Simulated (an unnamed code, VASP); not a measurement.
# PtS2: VASP beside the unnamed code

```
CELL_PARAMETERS angstrom
3.57652 0.00000 0.00000
-1.78826 3.09735 0.00000
0.00000 0.00000 6.49701
ATOMIC_POSITIONS crystal
Pt 0.00000 0.00000 0.00000
S 0.33333 0.66667 0.18895
S 0.66667 0.33333 0.81105
```

Alike in both runs: task relaxation of cell and atoms; functional PBE; k mesh 12 × 12 × 4; occupations gaussian, width 0.02 eV; no spin polarisation.

|  | VASP | unnamed code |
| --- | --- | --- |
| version | VASP 6.6.1 | unnamed code |
| potentials or method | VASP PAW PBE potentials, release 64 (Pt, S) | scalar-relativistic, plane waves, PAW |
| plane-wave cutoff (eV) | 600 | 420 |
| valence electrons in the cell | 22 | 30 |

|  | VASP | unnamed code | unnamed code less VASP |
| --- | --- | --- | --- |
| gap on the k mesh at the Fermi level, each at its own relaxed structure (eV) | 1.50 | 1.49 | -0.010 |
| relaxed volume (Å³/atom) | 23.93 | 23.99 | +0.061 |
| relaxed length of the cell vector where the two differ most in proportion (Å) | 3.573 | 3.577 | +0.0035 |

VASP's potentials hold 22 valence electrons a cell and the unnamed code's 30, so a difference there can come from the potentials and not from the codes.

Neither program's run includes spin-orbit coupling.

Time and hardware:

|  | VASP | unnamed code |
| --- | --- | --- |
| wall time | not given | 12 s |
| run on | 1 core | 1 thread |
| processor | AMD EPYC 9R45 (Zen 5) | Arm Neoverse V2 |
| launch command | `mpirun -np 1 vasp_std > vasp.out` | `dft run input.yaml --threads 1 --pin off --max-ram 2560MiB --backend cpu --events-out ev --progress --plain --runs-dir out` |

Each time is that of a single run on a shared host, so it is rough. The unnamed code's time covers its whole relaxation, of 2 steps. The unnamed code was a development build. These times show the scale of the cost.
